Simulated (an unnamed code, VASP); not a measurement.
# One calculation of SiNi3, two programs

The input POSCAR:

```
SiNi3
1.0
    3.4600000000      0.0000000000      0.0000000000
    0.0000000000      3.4600000000      0.0000000000
    0.0000000000      0.0000000000      3.4600000000
Ni Si
3 1
Direct
    0.0000000000      0.5000000000      0.5000000000
    0.5000000000      0.0000000000      0.5000000000
    0.5000000000      0.5000000000      0.0000000000
    0.0000000000      0.0000000000      0.0000000000
```

The input INCAR.step1:

```
SYSTEM = SiNi3
  PREC = Accurate
  ENCUT = 660
  ISMEAR = 0
  SIGMA = 0.1
  LREAL = .FALSE.
  LASPH = .TRUE.
  NELM = 120
  NBANDS = 25
  GGA = PE
  ALGO = Normal
  EDIFF = 1E-5
  LWAVE = .TRUE.
  LCHARG = .FALSE.
  GGA_COMPAT = .FALSE.
```

Contents of INCAR.step2:

```
SYSTEM = SiNi3
  PREC = Accurate
  ENCUT = 660
  EDIFF = 1E-6
  ISMEAR = 0
  SIGMA = 0.1
  LREAL = .FALSE.
  LASPH = .TRUE.
  NELM = 120
  ALGO = Normal
  ISIF = 2
  LWAVE = .FALSE.
  LCHARG = .TRUE.
  METAGGA = R2SCAN
  LMIXTAU = .TRUE.
  LUSE_VDW = .TRUE.
  IVDW_NL = 2
  BPARAM = 11.95
  CPARAM = 0.0093
  LELF = .TRUE.
  LVHAR = .TRUE.
  NBANDS = 25
  ISTART = 1
  GGA_COMPAT = .FALSE.
```

File KPOINTS:

```
regular mesh
0
G
  6 6 6
  0 0 0
```

Input for the unnamed code:

```yaml
crystal:
  lattice:
    - [3.46, 0.0, 0.0]
    - [0.0, 3.46, 0.0]
    - [0.0, 0.0, 3.46]
  atoms:
    - { symbol: Ni, position: [0.0, 0.5, 0.5] }
    - { symbol: Ni, position: [0.5, 0.0, 0.5] }
    - { symbol: Ni, position: [0.5, 0.5, 0.0] }
    - { symbol: Si, position: [0.0, 0.0, 0.0] }
basis:
  ecutwfc: 500
kpoints:
  mp_grid: { grid: [6, 6, 6] }
hamiltonian:
  xc: r2scan
  dispersion: rvv10
  pseudopotentials: { kind: paw, paw: { folder: soft_1 } }
scf:
  occupations: { method: gaussian, width: 0.1 }
output:
  forces: true
  stress: true
  eigenvalues: true
```

Alike in both runs: task single point; functional r2SCAN; dispersion rVV10; k mesh 6 × 6 × 6; occupations gaussian, width 0.1 eV; no spin polarisation.

|  | VASP | unnamed code |
| --- | --- | --- |
| version | VASP 6.6.1 | unnamed code |
| potentials or method | VASP PAW PBE potentials, release 64 (Ni, Si) | scalar-relativistic, plane waves, PAW |
| plane-wave cutoff (eV) | 660 | 500 |
| valence electrons in the cell | 34 | 58 |

```tsv
	VASP	unnamed code	unnamed code less VASP
gap on the k mesh at the Fermi level (eV)	none	none	-
pressure (GPa)	-0.4	-0.5	-0.11
```

VASP's potentials were made for PBE, not for r2SCAN. A gap of «none» marks a metal or a gap that the smearing closes. VASP's potentials hold 34 valence electrons a cell and the unnamed code's 58, so a difference there can come from the potentials and not from the codes.

Run times:

- unnamed code: 2.1 s of wall time on 4 threads of an Intel Xeon Platinum 8488C (Sapphire Rapids), started by `dft run input.yaml --threads 4 --pin off --max-ram 10240MiB --backend cpu --events-out ev --progress --plain --runs-dir out`.

Each run was timed once on a shared host, so it is rough. A time includes anything else that the run computed. The unnamed code was a development build. These times show the scale of the cost.
